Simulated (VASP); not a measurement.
Input of a VASP 6.6.1 run:

The input INCAR:

```
SYSTEM = VN2
ALGO = Normal
EDIFF = 1E-6
ENCUT = 520
GGA = PE
ISIF = 2
ISMEAR = 0
LASPH = .TRUE.
LCHARG = .FALSE.
LREAL = .FALSE.
LWAVE = .FALSE.
NBANDS = 32
NELM = 80
PREC = Accurate
SIGMA = 0.1
```

KPOINTS

```
k-points
0
G
  12 12 12
  0 0 0
```

POSCAR

```
VN2
1.0
   -2.1533510155      2.1533510155      2.4842377430
    2.1533510155     -2.1533510155      2.4842377430
    2.1533510155      2.1533510155     -2.4842377430
V N
2 4
Direct
    0.2500000000      0.2500000000      0.0000000000
    0.7500000000      0.7500000000      0.0000000000
    0.1135729470      0.6135729470      0.7271458940
    0.6135729470      0.8864270530      0.5000000000
    0.8864270530      0.3864270530      0.2728541060
    0.3864270530      0.1135729470      0.5000000000
```

Potentials or basis: VASP PAW PBE potentials, release 64 (V_sv, N).

Command:

```sh
$ cat potpaw_PBE.64/V_sv/POTCAR potpaw_PBE.64/N/POTCAR > POTCAR
$ mpirun -np 1 vasp_std > vasp.out
```

Task: What does it give for the largest force?

Result: 0.046 eV/Å.

Task: Estimate the band gap on the k mesh.

Result: Zero (bands 23 and 24 overlap by 0.39 eV).

Task: Estimate the pressure.

Result: 0.6 GPa.

Stress tensor (GPa, compression positive):
```
0.72 0.00 0.00
0.00 0.72 0.00
0.00 0.00 0.51
```

Caveat: the run has no spin polarisation. With open d or f shells a metallic result of PBE can be an artefact of self-interaction; +U or a hybrid may open a gap.

Time and hardware: the PBE single point behind this (6 atoms in its input) needed 1.8 min on one MPI rank of Intel Xeon 6975P-C (Granite Rapids). The host was shared, so the time is rough.
